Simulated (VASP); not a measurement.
TlBr: single point with PBEsol

TlBr:

```
CELL_PARAMETERS angstrom
4.03237 0.00000 0.00000
0.00000 4.03237 0.00000
0.00000 0.00000 4.03237
ATOMIC_POSITIONS crystal
Tl 0.00000 0.00000 0.00000
Br 0.50000 0.50000 0.50000
```

This cell differs from its parent crystal: volume scaled by 1.04.

```json
{
 "Program": "VASP 6.6.1",
 "Task": "single point",
 "Functional": "PBEsol",
 "Potentials or basis": "VASP PAW PBE potentials, release 64 (Tl_d, Br)",
 "Cutoff": "500 eV",
 "k mesh": "7 × 7 × 7",
 "Occupations": "fermi-dirac, width 0.05 eV",
 "Spin": "no spin polarisation"
}
```

```yaml
Pressure: -1.9 GPa
Band_gap_on_the_k_mesh: 2.25 eV, direct
```

Levels at points of the mesh, in eV from the valence-band top:
| k point | band 6 | band 7 | band 8 | band 9 | band 10 | band 11 | band 12 | band 13 | band 14 | band 15 |
| --- | --- | --- | --- | --- | --- | --- | --- | --- | --- | --- |
| (0.00, 0.00, 0.00) | -9.67 | -4.46 | -0.99 | -0.99 | -0.99 | 7.13 | 7.13 | 7.19 | 7.19 | 7.19 |

Run time: 21 s on 1 thread of Intel Xeon 8259CL, on a shared host, peak memory 0.18 GiB.

Caveat: the PAW data sets were made with another functional, which shifts forces and pressure a little; spin-orbit coupling is left out, which moves the levels of the heavy elements. A k mesh can miss the band edges.
